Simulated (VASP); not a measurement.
The system is SrO.

```xyz
2
Lattice="0.0000 2.5807 2.5807 2.5807 0.0000 2.5807 2.5807 2.5807 0.0000" Properties=species:S:1:pos:R:3 pbc="T T T"
Sr    0.0000    0.0000    0.0000
O     2.5807    2.5807    2.5807
```

| Item | Value |
| --- | --- |
| Program | VASP 6.6.1 |
| Task | relaxation of cell and atoms |
| Functional | PBE |
| Potentials or basis | VASP PAW PBE potentials, release 64 (Sr_sv, O) |
| Cutoff | 600 eV |
| k mesh | 6 × 6 × 6 |
| Occupations | gaussian, width 0.02 eV |
| Spin | no spin polarisation |

At the start: pressure 2.2 GPa; volume 17.19 Å³/atom.

Question: Where does the relaxation end?

Answer: Over 3 steps the energy falls by 2.9 meV/atom and the volume is 17.61 Å³/atom (+2.5 %); space group Fm-3m (No. 225, to 0.1 Å) before and after.

The path:
| step | energy change (eV) | largest force (eV/Å) | pressure (GPa) | volume (Å³) |
| --- | --- | --- | --- | --- |
| 1 | 0.0000 | 0.0000 | 2.19 | 34.37 |
| 2 | -0.0049 | 0.0000 | -0.76 | 35.56 |
| 3 | -0.0057 | 0.0000 | 0.00 | 35.23 |

Final structure:
```yaml
crystal:
  lattice:
    - [0.00000, 2.60187, 2.60187]
    - [2.60187, 0.00000, 2.60187]
    - [2.60187, 2.60187, 0.00000]
  atoms:
    - { symbol: Sr, position: [0.00000, 0.00000, 0.00000] }
    - { symbol: O, position: [0.50000, 0.50000, 0.50000] }
```

The PBE cell relaxation behind this (2 atoms in its input) took 53 s of wall time on one MPI rank of Intel Xeon (Emerald Rapids). Command: `mpirun -np 1 vasp_std > vasp.out`. The host was shared with other jobs.
